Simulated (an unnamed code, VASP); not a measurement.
**FeS2: VASP beside the unnamed code**

POSCAR

```
FeS2
1.0
    4.4308097358      0.0000000000      0.0000000000
    0.0000000000      5.4005600319      0.0000000000
    0.0000000000      0.0000000000      3.3792372752
Fe S
2 4
Direct
    0.5000000000      0.5000000000      0.5000000000
    0.0000000000      0.0000000000      0.0000000000
    0.2990462953      0.8778423373      0.5000000000
    0.7009537047      0.1221576627      0.5000000000
    0.2009537047      0.3778423373      0.0000000000
    0.7990462953      0.6221576627      0.0000000000
```

File INCAR.step1:

```
SYSTEM = FeS2
PREC = Accurate
ENCUT = 520
EDIFF = 1E-5
ISMEAR = 0
SIGMA = 0.01
LREAL = .FALSE.
LASPH = .TRUE.
NELM = 120
ALGO = Normal
ISIF = 2
LWAVE = .TRUE.
NBANDS = 29
GGA = PE
GGA_COMPAT = .FALSE.
KPAR = 4
```

INCAR.step2

```
SYSTEM = FeS2
PREC = Accurate
ENCUT = 520
EDIFF = 1E-6
ISMEAR = 0
SIGMA = 0.01
LREAL = .FALSE.
LASPH = .TRUE.
NELM = 120
ALGO = Normal
ISIF = 2
LWAVE = .FALSE.
LCHARG = .TRUE.
GGA = PE
LHFCALC = .TRUE.
AEXX = 0.25
PRECFOCK = Normal
LVHAR = .TRUE.
NBANDS = 29
ISTART = 1
GGA_COMPAT = .FALSE.
KPAR = 4
```

The input KPOINTS:

```
regular mesh
0
G
  4 4 4
  0 0 0
```

Input for the unnamed code:

```yaml
crystal:
  lattice:
    - [4.4308097358, 0.0, 0.0]
    - [0.0, 5.4005600319, 0.0]
    - [0.0, 0.0, 3.3792372752]
  atoms:
    - { symbol: Fe, position: [0.5, 0.5, 0.5] }
    - { symbol: Fe, position: [0.0, 0.0, 0.0] }
    - { symbol: S, position: [0.2990462953, 0.8778423373, 0.5] }
    - { symbol: S, position: [0.7009537047, 0.1221576627, 0.5] }
    - { symbol: S, position: [0.2009537047, 0.3778423373, 0.0] }
    - { symbol: S, position: [0.7990462953, 0.6221576627, 0.0] }
kpoints:
  mp_grid: { grid: [4, 4, 4] }
  band_path:
    path:
      - [0.0, 0.0, 0.0]
      - [0.5, 0.0, 0.0]
      - [0.5, 0.5, 0.0]
      - [0.0, 0.5, 0.0]
      - [0.0, 0.0, 0.5]
      - [0.5, 0.0, 0.5]
      - [0.5, 0.5, 0.5]
      - [0.0, 0.5, 0.5]
      - [0.414062, 0.0, 0.0]
      - [0.0, 0.5, 0.35]
    npoints: 1
hamiltonian:
  xc: pbe0
scf:
  occupations: { method: fixed }
  n_extra_bands: 5
output:
  forces: true
  stress: true
  eigenvalues: true
```

Alike in both runs: task single point; functional PBE0; k mesh 4 × 4 × 4; no spin polarisation.

|  | VASP | unnamed code |
| --- | --- | --- |
| version | VASP 6.6.1 | unnamed code |
| potentials or method | VASP PAW PBE potentials, release 64 (Fe, S) | plane waves, PAW |
| plane-wave cutoff (eV) | 520 | 420 |
| occupations | gaussian, width 0.01 eV | fixed |
| valence electrons in the cell | 40 | 56 |

The unnamed code gave:

```
gap on the k mesh at the Fermi level (eV)                     : 3.11
pressure (GPa)                                                : -0.4
traceless stress, the component that is largest in VASP (GPa) : 2.64
rms of the force components (eV/Å)                            : 0.421
```

Problem. Estimate VASP's values.

Solution. gap on the k mesh at the Fermi level (eV): 3.15; pressure (GPa): -0.4; traceless stress, the component that is largest in VASP (GPa): 2.97; rms of the force components (eV/Å): 0.479.

Atom by atom the forces differ by 0.057 eV/Å (rms over components). VASP's potentials hold 40 valence electrons a cell and the unnamed code's 56, so a difference there can come from the potentials and not from the codes. The unnamed code's warnings: stress exchange threshold loose, stress scf threshold loose.

The k mesh is coarse, so the values compare programs but aren't converged.

Cost of the runs:

|  | VASP | unnamed code |
| --- | --- | --- |
| wall time | not given | 82 s |
| run on | 4 cores (one MPI rank each) | 4 threads |
| processor | AMD EPYC 7R13 (Zen 3) | Arm Neoverse V2 |
| launch command | `mpirun -np 4 vasp_std > vasp.out` | `dft run input.yaml --threads 4 --pin off --max-ram 7372MiB --backend cpu --events-out ev --progress --plain --runs-dir out` |

Each time is that of a single run on a shared host, so it is rough. A time includes anything else that the run computed. The unnamed code was a development build.
